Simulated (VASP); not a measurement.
InCoB3:

```
Co B In
1.0
     3.32450    0.00000    0.00000
     1.66225   -9.59620    0.00000
     0.00000    0.00000   -3.25888
Co B In
2 6 2
Direct
  0.20500 0.59000 0.75000
  0.79500 0.41000 0.25000
  0.65300 0.69400 0.75000
  0.34700 0.30600 0.25000
  0.32600 0.34800 0.75000
  0.67400 0.65200 0.25000
  0.52500 0.95000 0.75000
  0.47500 0.05000 0.25000
  0.92800 0.14400 0.75000
  0.07200 0.85600 0.25000
```

Base run:

```yaml
Program: VASP 6.6.1
Functional: PBE
Potentials_or_basis: VASP PAW PBE potentials, release 64 (Co, B, In_d)
Cutoff: 520 eV
k_mesh: 6 × 6 × 6
Occupations: gaussian, width 0.0536 eV
Spin: no spin polarisation
```

Its results: band gap on the k mesh zero (bands 31 and 32 overlap by 1.37 eV); pressure 2.2 GPa; largest force 1.978 eV/Å.

Q: The run is repeated on the same cell with these changes: functional from PBE to RPBE. What comes out?

A: Band gap on the k mesh zero (bands 31 and 32 overlap by 1.37 eV); pressure 5.8 GPa; largest force 2.039 eV/Å.

RPBE binds less tightly than PBE, so the same cell stands under more pressure.

Caveats: spin-orbit coupling is left out, which moves the levels of the heavy elements; the run has no spin polarisation; the stress differs along the axes, from -14 to 15 GPa (at least some runs); forces of over 1 eV/Å act on the atoms, so gaps and moduli don't describe the material at rest (at least some runs); the stress differs along the axes, from -10 to 19 GPa (at least some runs); the PAW data sets were made with another functional, which shifts forces and pressure a little (at least some runs).

Wall-clock times with 10 atoms in the input: RPBE single point, 3.4 min; PBE single point, 3.4 min. They ran on one MPI rank of AMD EPYC 9R45 (Zen 5). Launch command: `mpirun -np 1 vasp_std > vasp.out`. The times give a sense of scale, and aren't a controlled comparison. The hosts were shared with other jobs.
